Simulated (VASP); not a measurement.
# NbP2 (P6/mmm) in VASP: a series of runs

NbP2 is run at these levels: PBE; tasks: single point.

Program: VASP 6.6.1. These are calculated values, not measurements. Logs are shortened: lines on timing, memory, paths and dates and some standing lists are left out, and cuts for length are marked.

## Step 1: The cell of the first run

It takes space group P6/mmm (No. 191, hexagonal). Conventional cell: a = 4.096 Å, b = 4.096 Å, c = 3.085 Å, α = 90.00°, β = 90.00°, γ = 120.00°. Within 3.7 Å of Nb (site symmetry 6/mmm) lie 12 P at 2.82 Å and 2 Nb at 3.09 Å. Within 3.1 Å of P (site symmetry -6m2) lie 5 P at 2.36 to 3.09 Å and 6 Nb at 2.82 Å.

The cell was generated, and may not be a known phase.

## Step 2: Single point, PBE

INCAR

```
  PREC = Accurate
  ENCUT = 500
  EDIFF = 1E-6
  ISMEAR = 0
  SIGMA = 0.1
  LREAL = False
  LASPH = True
  NELM = 120
  ALGO = Normal
  ISIF = 2
  LWAVE = False
  LCHARG = True
  GGA = PE
  LELF = True
  LVHAR = True
  NBANDS = 18
  GGA_COMPAT = False
```

KPOINTS

```
Automatic mesh
0
Gamma
  6 6 4
```

POSCAR

```
NbP2
1.0
    4.0957980104     -0.0000000029      0.0000000000
   -2.0478990026      3.5470651272      0.0000000000
    0.0000000000      0.0000000000      3.0851927666
Nb P
1 2
Direct
    0.0000000000      0.0000000000      0.0000000000
    0.6666666667      0.3333333333      0.5000000000
    0.3333333333      0.6666666667      0.5000000000
```

Potentials or basis: VASP PAW PBE potentials, release 64 (Nb_sv, P).

On the command line:

```
$ cat potpaw_PBE.64/Nb_sv/POTCAR potpaw_PBE.64/P/POTCAR > POTCAR
$ mpirun -np 1 vasp_std > vasp.out
```

OUTCAR:

```text
PREC = Accurate
   ENCUT = 500
   EDIFF = 1E-6
   ISMEAR = 0
   LREAL = False
   LASPH = True
   NELM = 120
   ISIF = 2
   GGA = PE

 ion  position               nearest neighbor table
   1  0.000  0.000  0.000-   2 2.82   3 2.82   2 2.82   3 2.82   3 2.82   3 2.82   2 2.82   2 2.82
                             2 2.82   2 2.82   3 2.82   3 2.82
   2  0.667  0.333  0.500-   3 2.36   3 2.36   3 2.36   1 2.82   1 2.82   1 2.82   1 2.82   1 2.82
                             1 2.82
   3  0.333  0.667  0.500-   2 2.36   2 2.36   2 2.36   1 2.82   1 2.82   1 2.82   1 2.82   1 2.82
                             1 2.82

  LATTYP: Found a hexagonal cell.
 ALAT       =     4.0957980104
 C/A-ratio  =     0.7532580363

  Lattice vectors:

 A1 = (   4.0957980104,  -0.0000000029,   0.0000000000)
 A2 = (  -2.0478990026,   3.5470651272,   0.0000000000)
 A3 = (   0.0000000000,   0.0000000000,   3.0851927666)

Analysis of symmetry for initial positions (statically):
=====================================================================
 Subroutine PRICEL returns:
 Original cell was already a primitive cell.

 Routine SETGRP: Setting up the symmetry group for a
 hexagonal supercell.

 Subroutine GETGRP returns: Found 24 space group operations
 (whereof 24 operations were pure point group operations)
 out of a pool of 24 trial point group operations.

The static configuration has the point symmetry D_6h.

Analysis of symmetry for dynamics (positions and initial velocities):
=====================================================================
 Subroutine PRICEL returns:
 Original cell was already a primitive cell.

 Routine SETGRP: Setting up the symmetry group for a
 hexagonal supercell.

 Subroutine GETGRP returns: Found 24 space group operations
 (whereof 24 operations were pure point group operations)
 out of a pool of 24 trial point group operations.

The dynamic configuration has the point symmetry D_6h.

 Subroutine INISYM returns: Found 24 space group operations
 (whereof 24 operations are pure point group operations),
 and found     1 'primitive' translations

----------------------------------------------------------------------------------------

                                     Primitive cell

  volume of cell :      44.8219

  direct lattice vectors                    reciprocal lattice vectors
     4.095798010 -0.000000003  0.000000000     0.244152665  0.140961607  0.000000000
    -2.047899003  3.547065127  0.000000000     0.000000000  0.281923214  0.000000000
     0.000000000  0.000000000  3.085192767     0.000000000  0.000000000  0.324128855

  length of vectors
     4.095798010  4.095798010  3.085192767     0.281923214  0.281923214  0.324128855

  position of ions in fractional coordinates (direct lattice)
     0.000000000  0.000000000  0.000000000
     0.666666667  0.333333333  0.500000000
     0.333333333  0.666666667  0.500000000

  ion indices of the primitive-cell ions
   primitive index   ion index
                 1           1
                 2           2
                 3           3

----------------------------------------------------------------------------------------

 KPOINTS: Automatic mesh

Automatic generation of k-mesh.
 Grid dimensions read from file:
 generate k-points for:    6    6    4

 Generating k-lattice:

  Cartesian coordinates                     Fractional coordinates (reciprocal lattice)
     0.040692111  0.023493601  0.000000000     0.166666667  0.000000000  0.000000000
     0.000000000  0.046987202  0.000000000    -0.000000000  0.166666667  0.000000000
     0.000000000  0.000000000  0.081032214     0.000000000  0.000000000  0.250000000

  Length of vectors
     0.046987202  0.046987202  0.081032214

  Shift w.r.t. Gamma in fractional coordinates (k-lattice)
     0.000000000  0.000000000  0.000000000

 Subroutine IBZKPT returns following result:
 ===========================================

 Found     21 irreducible k-points:

 Following reciprocal coordinates:
            Coordinates               Weight
  0.000000  0.000000  0.000000      1.000000
  0.166667 -0.000000  0.000000      6.000000
  0.333333 -0.000000  0.000000      6.000000
  0.500000 -0.000000  0.000000      3.000000
  0.166667  0.166667  0.000000      6.000000
  0.333333  0.166667  0.000000     12.000000
[... 13 lines left out ...]
  0.333333  0.166667  0.500000     12.000000
  0.333333  0.333333  0.500000      2.000000
   k-points           NKPTS =     21   k-points in BZ     NKDIM =     21   number of bands    NBANDS=     18
   number of dos      NEDOS =    301   number of ions     NIONS =      3
   total plane-waves  NPLWV =  21600
   dimension x,y,z NGX =    30 NGY =   30 NGZ =   24
   dimension x,y,z NGXF=    60 NGYF=   60 NGZF=   48
   ions per type =               1   2
   NGX,Y,Z   is equivalent  to a cutoff of  12.18, 12.18, 12.93 a.u.
   NGXF,Y,Z  is equivalent  to a cutoff of  24.35, 24.35, 25.86 a.u.
 SYSTEM =  unknown system
   PREC   = accura    normal or accurate (medium, high low for compatibility)
   ISTART =      0    job   : 0-new  1-cont  2-samecut
   ICHARG =      2    charge: 1-file 2-atom 10-const
   ISPIN  =      1    spin polarized calculation?
   LNONCOLLINEAR =      F non collinear calculations
   LSORBIT =      F    spin-orbit coupling
   LASPH  =      T    aspherical Exc in radial PAW
   ENCUT  =  500.0 eV  36.75 Ry    6.06 a.u.   7.47  7.47  5.63*2*pi/ulx,y,z
   NELM   =    120;   NELMIN=  2; NELMDL= -5     # of ELM steps
   EDIFF  = 0.1E-05   stopping-criterion for ELM
   LREAL  =      F    real-space projection
   EDIFFG = 0.1E-04   stopping-criterion for IOM
   NSW    =      0    number of steps for IOM
   IBRION =     -1    ionic relax: 0-MD 1-quasi-New 2-CG
   NFREE  =      0    steps in history (QN), initial steepest desc. (CG)
   ISIF   =      2    stress and relaxation
   ISYM   =      2    0-nonsym 1-usesym 2-fastsym
   POTIM  = 0.5000    time-step for ionic-motion
   TEBEG  =    0.0;   TEEND  =   0.0 temperature during run
   PSTRESS=    0.0 pullay stress
   NELECT =      23.0000    total number of electrons
   NUPDOWN=      -1.0000    fix difference up-down
   EMIN   =  10.00;   EMAX   =-10.00  energy-range for DOS
   EFERMI =   0.00;   METHOD = LEGACY
   ISMEAR =     0;   SIGMA  =   0.10  broadening in eV -4-tet -1-fermi 0-gaus
   EFERMI_NEDOS =   21; number of points for ismear=-14 and -15
   IALGO  =     38    algorithm
   IMIX   =      4    mixing-type and parameters
     AMIX     =   0.40;   BMIX     =  1.00
     AMIX_MAG =   1.60;   BMIX_MAG =  1.00
  volume/ion in A,a.u.               =      14.94       100.82
  Fermi-wavevector in a.u.,A,eV,Ry     =   1.310652  2.476773 23.372211  1.717809
  Thomas-Fermi vector in A             =   2.441168
   LORBIT       =      0    0 simple, 1 ext, 2 COOP (PROOUT), +10 PAW based schemes
   GGA     = PE    functional components
   LHFCALC =     F    Hartree Fock is set to
   AEXX    =    0.0000 exact exchange contribution
   IVDW    =     0    specifies the selected vdW correction
   LEPSILON=     F    determine dielectric tensor
   LRPA    =     F    only Hartree local field effects (RPA)
 non-spin polarized calculation
 Gauss-broadening in eV      SIGMA  =   0.10
  energy-cutoff  :      500.00
  volume of cell :       44.82
 maximum number of plane-waves:      1157
 NGX is ok and might be reduce to    30
   NGX = 15   NGY = 15   NGZ = 11

 number of electron      22.9999998 magnetization

 Free energy of the ion-electron system (eV)
  ---------------------------------------------------
  ext. energy  EPLUGINS =         0.00000000
  ---------------------------------------------------
  free energy    TOTEN  =       -20.65298122 eV

  energy without entropy =      -20.64150136  energy(sigma->0) =      -20.64724129

 E-fermi :  11.4812     XC(G=0): -12.0448

 val. band max:       11.4536949669   @ k =   0.3333   0.1667   0.2500
 cond. band min:      11.4894912372   @ k =   0.0000   0.0000   0.2500
 fundamental gap:      0.0357962703
 Fermi energy:        11.4812375333

 k-point     1 :       0.0000    0.0000    0.0000
  band No.  band energies     occupation
      1     -44.0204      2.00000
      2     -20.0759      2.00000
      3     -20.0759      2.00000
      4     -19.8963      2.00000
      5      -3.8808      2.00000
      6       4.9859      2.00000
[... 10 lines left out ...]
     17      15.8768      0.00000
     18      15.9807      0.00000

 k-point     2 :       0.1667   -0.0000    0.0000
  band No.  band energies     occupation
      1     -44.0198      2.00000
      2     -20.0910      2.00000
      3     -20.0793      2.00000
      4     -19.8951      2.00000
      5      -3.5599      2.00000
      6       2.6482      2.00000
[... 10 lines left out ...]
     17      15.3834      0.00000
     18      16.4582      0.00000

 k-point     3 :       0.3333   -0.0000    0.0000
  band No.  band energies     occupation
      1     -44.0187      2.00000
      2     -20.1208      2.00000
      3     -20.0859      2.00000
      4     -19.8928      2.00000
      5      -2.6681      2.00000
      6       0.6718      2.00000
[... 10 lines left out ...]
     17      16.1563      0.00000
     18      16.3188      0.00000

 k-point     4 :       0.5000   -0.0000    0.0000
  band No.  band energies     occupation
      1     -44.0181      2.00000
      2     -20.1356      2.00000
      3     -20.0893      2.00000
      4     -19.8916      2.00000
      5      -1.7276      2.00000
      6      -0.5970      2.00000
[... 312 lines left out ...]
      4     -20.0245      2.00000
      5      -1.5214      2.00000
      6       2.6390      2.00000
[... 10 lines left out ...]
     17      16.3437      0.00000
     18      17.3479      0.00000

 k-point    20 :       0.3333    0.1667    0.5000
  band No.  band energies     occupation
      1     -43.9737      2.00000
      2     -20.3781      2.00000
      3     -20.0540      2.00000
      4     -20.0320      2.00000
      5      -0.9401      2.00000
      6       1.1246      2.00000
[... 10 lines left out ...]
     17      15.9438      0.00000
     18      17.3416      0.00000

 k-point    21 :       0.3333    0.3333    0.5000
  band No.  band energies     occupation
      1     -43.9734      2.00000
      2     -20.3761      2.00000
      3     -20.0464      2.00000
      4     -20.0464      2.00000
      5      -0.0857      2.00000
      6      -0.0857      2.00000
[... 10 lines left out ...]
     17      15.7314      0.00000
     18      15.9752      0.00000

------------------------ aborting loop because EDIFF is reached ----------------------------------------

  FORCE on cell =-STRESS in cart. coord.  units (eV):
  Direction    XX          YY          ZZ          XY          YZ          ZX
  --------------------------------------------------------------------------------------
  -------------------------------------------------------------------------------------
  Total       -0.0422719     -0.0422719     -0.0759139     -0.0000000     -0.0000000      0.0000000
  in kB       -1.5110286     -1.5110286     -2.7135742     -0.0000000     -0.0000000      0.0000000
  external PRESSURE =      -1.9118771 kB  Pullay stress =       0.0000000 kB

 VOLUME and BASIS-vectors are now :
 -----------------------------------------------------------------------------
  energy-cutoff  :      500.00
  volume of cell :       44.82
      direct lattice vectors                 reciprocal lattice vectors
     4.095798010 -0.000000003  0.000000000     0.244152665  0.140961607  0.000000000
    -2.047899003  3.547065127  0.000000000     0.000000000  0.281923214  0.000000000
     0.000000000  0.000000000  3.085192767     0.000000000  0.000000000  0.324128855

 POSITION                                       TOTAL-FORCE (eV/Angst)
 -----------------------------------------------------------------------------------
      0.00000      0.00000      0.00000         0.000000     -0.000000      0.000000
      2.04790      1.18236      1.54260         0.000000     -0.000000      0.000000
      0.00000      2.36471      1.54260        -0.000000      0.000000     -0.000000
 -----------------------------------------------------------------------------------
    total drift:                                0.000000     -0.000000      0.000000

  FREE ENERGIE OF THE ION-ELECTRON SYSTEM (eV)
  ---------------------------------------------------
  free  energy   TOTEN  =       -20.6529812195 eV

  energy  without entropy=      -20.6415013610  energy(sigma->0) =      -20.64724129
```

Wall time 26 s (1 thread of Intel Xeon 8481C, shared host); peak memory 0.16 GiB.

Results:

```yaml
Free_energy: -20.6530 eV
Pressure: -0.2 GPa
Band_gap_on_the_k_mesh: zero (an odd number of electrons rules out a gap without spin polarisation)
```

Caveat: the k points lie up to 0.51 Å⁻¹ apart, too coarse for converged energies and pressures of a metal; an odd number of electrons without spin polarisation forces a metal; a magnetic or distorted state may lie lower.

(Continued in part 2 of 2.)

The gap in the log of VASP goes by the Fermi energy; the results here count the filled bands.